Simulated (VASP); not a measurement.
# PrScO in VASP: a series of runs

The runs below take PrScO through relaxation of cell and atoms, single point, with PBE.

Everything below comes from runs of VASP 6.6.1. Logs are shortened: lines on timing, memory, paths and dates and some standing lists are left out, and cuts for length are marked.

## (1) The cell of the first run

Symmetry: Pmmm, No. 47, orthorhombic system. Conventional cell: a = 3.519 Å, b = 3.705 Å, c = 4.361 Å, α = 90.00°, β = 90.00°, γ = 90.00°. Within 3.8 Å of Pr (site symmetry mmm) lie 4 O at 2.55 Å and 8 Sc at 3.36 Å and 4 Pr at 3.52 to 3.71 Å. Within 2.9 Å of Sc (site symmetry mmm) lie 2 O at 2.18 Å. O (site symmetry mmm) has 2 Sc at 2.18 Å and 4 Pr at 2.55 Å within 2.9 Å.

The cell was built from a structure type or drawn by symmetry, and may not be a known phase.

## (2) Relaxation of cell and atoms, PBE

File INCAR:

```
SYSTEM = PrScO
PREC = Accurate ; ENCUT = 600
EDIFF = 1E-7 ; ISMEAR = 0
SIGMA = 0.1 ; LREAL = .False.
LASPH = .True. ; NELM = 200
ALGO = Normal ; ISIF = 3
LWAVE = .False. ; LCHARG = .False.
GGA = PE ; IBRION = 2
NSW = 90 ; EDIFFG = -0.04
GGA_COMPAT = .False. ; NELMIN = 4
LMAXMIX = 6
```

File KPOINTS:

```
regular mesh
0
Gamma
  6 6 4
  0 0 0
```

File POSCAR:

```
PrScO
1.0
    3.5188726779      0.0000000000      0.0000000000
    0.0000000000      3.7052322555      0.0000000000
    0.0000000000      0.0000000000      4.3607975833
Pr Sc O
1 1 1
Direct
    0.0000000000      0.0000000000      0.5000000000
    0.5000000000      0.5000000000      0.0000000000
    0.5000000000      0.5000000000      0.5000000000
```

Potentials or basis: VASP PAW PBE potentials, release 64 (Pr_3, Sc_sv, O), 4f in core.

The run is started by

```bash
$ cat potpaw_PBE.64/Pr_3/POTCAR potpaw_PBE.64/Sc_sv/POTCAR potpaw_PBE.64/O/POTCAR > POTCAR
$ mpirun -np 1 vasp_std > vasp.out
```

OUTCAR:

```text
SYSTEM = PrScO
   PREC = Accurate
   ENCUT = 600
   EDIFF = 1E-7
   ISMEAR = 0
   LREAL = .False.
   LASPH = .True.
   NELM = 200
   ISIF = 3
   GGA = PE
   IBRION = 2
   NSW = 90
   EDIFFG = -0.04
   NELMIN = 4

 ion  position               nearest neighbor table
   1  0.000  0.000  0.500-   3 2.55   3 2.55   3 2.55   3 2.55   2 3.36   2 3.36   2 3.36   2 3.36
                             2 3.36   2 3.36   2 3.36   2 3.36
   2  0.500  0.500  0.000-   3 2.18   3 2.18   1 3.36   1 3.36   1 3.36   1 3.36   1 3.36   1 3.36
                             1 3.36   1 3.36
   3  0.500  0.500  0.500-   2 2.18   2 2.18   1 2.55   1 2.55   1 2.55   1 2.55

  LATTYP: Found a simple orthorhombic cell.
 ALAT       =     3.5188726779
 B/A-ratio  =     1.0529600229
 C/A-ratio  =     1.2392598376

  Lattice vectors:

 A1 = (   3.5188726779,   0.0000000000,   0.0000000000)
 A2 = (   0.0000000000,   3.7052322555,   0.0000000000)
 A3 = (   0.0000000000,   0.0000000000,   4.3607975833)

Analysis of symmetry for initial positions (statically):
=====================================================================
 Subroutine PRICEL returns:
 Original cell was already a primitive cell.

 Routine SETGRP: Setting up the symmetry group for a
 simple orthorhombic supercell.

 Subroutine GETGRP returns: Found  8 space group operations
 (whereof  8 operations were pure point group operations)
 out of a pool of  8 trial point group operations.

The static configuration has the point symmetry D_2h.

Analysis of symmetry for dynamics (positions and initial velocities):
=====================================================================
 Subroutine PRICEL returns:
 Original cell was already a primitive cell.

 Routine SETGRP: Setting up the symmetry group for a
 simple orthorhombic supercell.

 Subroutine GETGRP returns: Found  8 space group operations
 (whereof  8 operations were pure point group operations)
 out of a pool of  8 trial point group operations.

The dynamic configuration has the point symmetry D_2h.

 Subroutine INISYM returns: Found  8 space group operations
 (whereof  8 operations are pure point group operations),
 and found     1 'primitive' translations

----------------------------------------------------------------------------------------

                                     Primitive cell

  volume of cell :      56.8571

  direct lattice vectors                    reciprocal lattice vectors
[... 100 lines left out ...]
   NELECT =      28.0000    total number of electrons
   NUPDOWN=      -1.0000    fix difference up-down
   EMIN   =  10.00;   EMAX   =-10.00  energy-range for DOS
   EFERMI =   0.00;   METHOD = LEGACY
   ISMEAR =     0;   SIGMA  =   0.10  broadening in eV -4-tet -1-fermi 0-gaus
   EFERMI_NEDOS =   21; number of points for ismear=-14 and -15
   IALGO  =     38    algorithm
   IMIX   =      4    mixing-type and parameters
     AMIX     =   0.40;   BMIX     =  1.00
     AMIX_MAG =   1.60;   BMIX_MAG =  1.00
  volume/ion in A,a.u.               =      18.95       127.90
  Fermi-wavevector in a.u.,A,eV,Ry     =   1.292804  2.443044 22.739975  1.671341
  Thomas-Fermi vector in A             =   2.424489
   LORBIT       =      0    0 simple, 1 ext, 2 COOP (PROOUT), +10 PAW based schemes
   GGA     = PE    functional components
   LHFCALC =     F    Hartree Fock is set to
   AEXX    =    0.0000 exact exchange contribution
   IVDW    =     0    specifies the selected vdW correction
   LEPSILON=     F    determine dielectric tensor
   LRPA    =     F    only Hartree local field effects (RPA)
 conjugate gradient relaxation of ions
 non-spin polarized calculation
 Gauss-broadening in eV      SIGMA  =   0.10
  energy-cutoff  :      600.00
  volume of cell :       56.86
 maximum number of plane-waves:      1920
   NGX = 15   NGY = 15   NGZ = 17

--------------------------------------- Ionic step        1  -------------------------------------------

 number of electron      27.9999997 magnetization

 Free energy of the ion-electron system (eV)
  ---------------------------------------------------
  ext. energy  EPLUGINS =         0.00000000
  ---------------------------------------------------
  free energy    TOTEN  =       -21.80013610 eV

  energy without entropy =      -21.79015027  energy(sigma->0) =      -21.79514318

------------------------ aborting loop because EDIFF is reached ----------------------------------------

  FORCE on cell =-STRESS in cart. coord.  units (eV):
  Direction    XX          YY          ZZ          XY          YZ          ZX
  --------------------------------------------------------------------------------------
  -------------------------------------------------------------------------------------
  Total        2.3811027      0.7477453     -0.9569231     -0.0000000      0.0000000      0.0000000
  in kB       67.0971059     21.0707197    -26.9651407     -0.0000000      0.0000000      0.0000000
  external PRESSURE =      20.4008950 kB  Pullay stress =       0.0000000 kB
[... 172 lines left out ...]
--------------------------------------- Ionic step        6  -------------------------------------------

 number of electron      28.0000001 magnetization

 Free energy of the ion-electron system (eV)
  ---------------------------------------------------
  ext. energy  EPLUGINS =         0.00000000
  ---------------------------------------------------
  free energy    TOTEN  =       -21.87433674 eV

  energy without entropy =      -21.86874107  energy(sigma->0) =      -21.87153890

 E-fermi :   4.8672     XC(G=0): -10.5309

 val. band max:        4.8527612805   @ k =   0.5000   0.1667   0.0000
 cond. band min:       4.9430426241   @ k =   0.0000   0.1667   0.5000
 fundamental gap:      0.0902813436
 Fermi energy:         4.8671852801

 k-point     1 :       0.0000    0.0000    0.0000
  band No.  band energies     occupation
      1     -44.7345      2.00000
      2     -31.4606      2.00000
      3     -23.4776      2.00000
      4     -23.3444      2.00000
      5     -23.3403      2.00000
      6     -14.6866      2.00000
[... 481 lines left out ...]
      5     -23.3511      2.00000
      6     -15.4045      2.00000
[... 10 lines left out ...]
     17       6.7384      0.00000
     18       7.9370      0.00000

 [... further k-points ...]

------------------------ aborting loop because EDIFF is reached ----------------------------------------

  FORCE on cell =-STRESS in cart. coord.  units (eV):
  Direction    XX          YY          ZZ          XY          YZ          ZX
  --------------------------------------------------------------------------------------
  -------------------------------------------------------------------------------------
  Total        0.0451897     -0.0706630      0.0739814      0.0000000      0.0000000      0.0000000
  in kB        1.2342076     -1.9299296      2.0205583      0.0000000      0.0000000      0.0000000
  external PRESSURE =       0.4416121 kB  Pullay stress =       0.0000000 kB
[... 18 lines left out ...]
  FREE ENERGIE OF THE ION-ELECTRON SYSTEM (eV)
  ---------------------------------------------------
  free  energy   TOTEN  =       -21.8743367360 eV

  energy  without entropy=      -21.8687410699  energy(sigma->0) =      -21.87153890

 reached required accuracy - stopping structural energy minimisation
```

Run time: 2.3 min. Hardware: 1 thread of Intel Xeon Platinum 8488C (Sapphire Rapids), shared host; peak memory 0.24 GiB.

Results:

```yaml
Free_energy: -21.8743 eV
Relaxed_volume: 19.55 Å³/atom
Relaxed_cell: a = 3.706 Å, b = 3.720 Å, c = 4.255 Å, α = 90.00°, β = 90.00°, γ = 90.00°
Space_group_after_relaxing_to_0.1_Å: P4/mmm (No. 123)
Energy_gained_by_relaxing: 24.7 meV/atom
Ionic_steps: 6
Pressure_after_relaxing: 0.0 GPa
Band_gap_on_the_k_mesh: zero (bands 14 and 15 overlap by 1.43 eV)
```

The path:
| step | energy change (eV) | largest force (eV/Å) | pressure (GPa) | volume (Å³) |
| --- | --- | --- | --- | --- |
| 1 | 0.0000 | 0.0000 | 2.04 | 56.86 |
| 2 | -0.0665 | 0.0000 | -0.54 | 58.82 |
| 3 | -0.0692 | 0.0000 | -1.06 | 59.35 |
| 4 | -0.0721 | 0.0000 | 0.67 | 58.39 |
| 5 | -0.0730 | 0.0000 | 0.10 | 58.69 |
| 6 | -0.0742 | 0.0000 | 0.04 | 58.66 |

Final structure:
```
CELL_PARAMETERS angstrom
3.70581 0.00000 0.00000
0.00000 3.71988 0.00000
0.00000 0.00000 4.25548
ATOMIC_POSITIONS crystal
Pr 0.00000 0.00000 0.50000
Sc 0.50000 0.50000 0.00000
O 0.50000 0.50000 0.50000
```

Levels at points of the mesh, in eV from the Fermi level:
| k point | band 10 | band 11 | band 12 | band 13 | band 14 | band 15 | band 16 | band 17 | band 18 |
| --- | --- | --- | --- | --- | --- | --- | --- | --- | --- |
| (0.00, 0.00, 0.00) | -4.51 | -4.35 | -4.35 | -3.48 | -1.76 | 1.00 | 1.03 | 1.86 | 1.96 |
| (0.50, 0.00, 0.00) | -6.01 | -5.55 | -4.77 | -1.07 | -0.43 | 1.08 | 1.73 | 1.95 | 1.97 |
| (0.00, 0.50, 0.00) | -6.01 | -5.53 | -4.77 | -1.09 | -0.45 | 1.09 | 1.75 | 1.96 | 2.00 |
| (0.50, 0.50, 0.00) | -4.44 | -4.39 | -4.38 | -1.37 | -0.82 | -0.82 | 2.44 | 2.92 | 2.92 |
| (0.00, 0.00, 0.50) | -6.17 | -4.65 | -4.64 | -1.49 | -0.59 | 0.28 | 1.72 | 2.14 | 2.18 |
| (0.50, 0.00, 0.50) | -6.44 | -6.27 | -5.84 | -1.76 | 0.49 | 1.22 | 1.67 | 2.95 | 3.04 |
| (0.00, 0.50, 0.50) | -6.44 | -6.27 | -5.82 | -1.76 | 0.52 | 1.21 | 1.66 | 2.92 | 3.02 |
| (0.50, 0.50, 0.50) | -6.09 | -4.68 | -4.67 | -0.96 | -0.94 | 0.51 | 2.43 | 2.44 | 3.03 |

Caveat: the k points lie up to 0.37 Å⁻¹ apart in the final cell, too coarse for converged energies and pressures of a metal; spin-orbit coupling is left out, which moves the levels of the heavy elements; the 4f electrons are frozen in the core, so they carry no moment and show no levels; the run has no spin polarisation. With open d or f shells a metallic result of PBE can be an artefact of self-interaction; +U or a hybrid may open a gap.

(Part 1 of 2 ends here.)
